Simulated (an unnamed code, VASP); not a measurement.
## One calculation of CdF2, two programs

```
Cd F
1.0
     3.65326    0.00000    0.00000
    -1.82663    3.16382    0.00000
     0.00000    0.00000    7.17601
Cd F
2 4
Direct
  0.66667 0.33333 0.66419
  0.33333 0.66667 0.16419
  0.00000 0.00000 0.77666
  0.33333 0.66667 0.52538
  0.66667 0.33333 0.02538
  0.00000 0.00000 0.27666
```

Alike in both runs: task relaxation of cell and atoms; functional PBE; dispersion D3(BJ); k mesh 6 × 6 × 4; occupations gaussian, width 0.02 eV; no spin polarisation.

|  | VASP | unnamed code |
| --- | --- | --- |
| version | VASP 6.6.1 | unnamed code |
| potentials or method | VASP PAW PBE potentials, release 64 (Cd, F) | scalar-relativistic, plane waves, PAW |
| plane-wave cutoff (eV) | 600 | 420 |
| valence electrons in the cell | 52 | 68 |

```tsv
	VASP	unnamed code	unnamed code less VASP
gap on the k mesh at the Fermi level, each at its own relaxed structure (eV)	2.77	2.84	+0.070
relaxed volume (Å³/atom)	13.78	13.80	+0.018
relaxed length of the cell vector where the two differ most in proportion (Å)	7.057	7.133	+0.0767
```

VASP's potentials hold 52 valence electrons a cell and the unnamed code's 68, so a difference there can come from the potentials and not from the codes.

Time and hardware:

- unnamed code: 37 s of wall time on 1 thread of an Intel Xeon at 2.7 GHz, started by `dft run input.yaml --threads 1 --pin off --max-ram 2560MiB --backend cpu --events-out ev --progress --plain --runs-dir out`.

Each time is that of a single run on a shared host, so it is rough. The unnamed code's time covers its whole relaxation, of 6 steps. The unnamed code was a development build.
